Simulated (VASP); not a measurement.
Set up this calculation in VASP 6.6.1, as the native input.

* Task: relaxation of cell and atoms
* Functional: PBE
* Potentials or basis: VASP PAW PBE potentials, release 64 (Ho_3, Au, F), 4f in core
* Cutoff: 600 eV
* k mesh: 4 × 4 × 4
* Occupations: gaussian, width 0.15 eV
* Spin: no spin polarisation
* Dipole correction: no
* Further INCAR settings: ALGO = Normal; EDIFF = 1e-07; IBRION = 2; EDIFFG = -0.08; NSW = 36; ISIF = 3

The structure of HoAuF4 lies in POSCAR:

```
HoAuF4
1.0
   -2.2925102600      2.2925102600      4.6608971700
    2.2925102600     -2.2925102600      4.6608971700
    2.2925102600      2.2925102600     -4.6608971700
Ho Au F
1 1 4
Direct
    0.5000000000      0.5000000000      0.0000000000
    0.0000000000      0.0000000000      0.0000000000
    0.9189875600      0.4189875600      0.5000000000
    0.4189875600      0.9189875600      0.5000000000
    0.0810124400      0.5810124400      0.5000000000
    0.5810124400      0.0810124400      0.5000000000
```

The cell was generated, and may not be a known phase.

The input as run:

INCAR

```
SYSTEM = HoAuF4
PREC = Accurate
ENCUT = 600
EDIFF = 1E-7
ISMEAR = 0
SIGMA = 0.15
LREAL = .False.
LASPH = .True.
NELM = 200
ALGO = Normal
ISIF = 3
LWAVE = .False.
LCHARG = .False.
GGA = PE
IBRION = 2
NSW = 36
EDIFFG = -0.08
GGA_COMPAT = .False.
NELMIN = 4
LMAXMIX = 6
```

KPOINTS

```
regular mesh
0
Gamma
  4 4 4
  0 0 0
```

Potentials or basis: VASP PAW PBE potentials, release 64 (Ho_3, Au, F), 4f in core.

The run is started by

```bash
$ cat potpaw_PBE.64/Ho_3/POTCAR potpaw_PBE.64/Au/POTCAR potpaw_PBE.64/F/POTCAR > POTCAR
$ mpirun -np 1 vasp_std > vasp.out
```

It gave:

| Quantity | Value |
| --- | --- |
| Relaxed volume | 16.26 Å³/atom |
| Relaxed cell | a = 6.229 Å, b = 6.229 Å, c = 6.229 Å, α = 140.36°, β = 140.36°, γ = 57.31° |
| Space group after relaxing (to 0.1 Å) | I4/mmm (No. 139) |
| Energy gained by relaxing | 2000.4 meV/atom |
| Ionic steps | 15 |
| Pressure after relaxing | -0.5 GPa |
| Largest force after relaxing | 0.074 eV/Å |
| Band gap on the k mesh | 0.83 eV (least direct gap 0.85 eV) |

Caveat: spin-orbit coupling is left out, which moves the levels of the heavy elements; the 4f electrons are frozen in the core, so they carry no moment and show no levels; the relaxation stopped at a loose force limit of 0.08 eV/Å, so its end isn't a converged minimum.

Wall time 9.4 min on 1 thread of Intel(R) Xeon(R) 6975P-C (Granite Rapids) (shared host), peak memory 0.38 GiB.
